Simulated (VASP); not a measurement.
A run of VASP 6.6.1:

File INCAR:

```
  ALGO = Normal
  EDIFF = 1E-6
  ENCUT = 600
  GGA = PS
  GGA_COMPAT = F
  ISIF = 2
  ISMEAR = 0
  LASPH = T
  LCHARG = T
  LELF = T
  LREAL = F
  LVHAR = T
  LWAVE = F
  NBANDS = 15
  NELM = 120
  PREC = Accurate
  SIGMA = 0.02
```

KPOINTS

```
k-points
0
Gamma
  10 10 10
```

Contents of POSCAR:

```
BaO
1.0
    0.0000000000      2.7500000000      2.7500000000
    2.7500000000      0.0000000000      2.7500000000
    2.7500000000      2.7500000000      0.0000000000
Ba O
1 1
Direct
    0.0000000000      0.0000000000      0.0000000000
    0.4981818182      0.4981818182      0.5018181818
```

Potentials or basis: VASP PAW PBE potentials, release 64 (Ba_sv, O).

The run is started by

```bash
$ cat potpaw_PBE.64/Ba_sv/POTCAR potpaw_PBE.64/O/POTCAR > POTCAR
$ mpirun -np 1 vasp_std > vasp.out
```

Hardware: 1 thread of Intel Xeon 8259CL, with other jobs on the host.

Task: How long does it take, and how much memory?

Result: Wall time 88 s on 1 thread of Intel Xeon 8259CL (shared host), peak memory 0.23 GiB. Counts: scf iterations 12, k points 102.
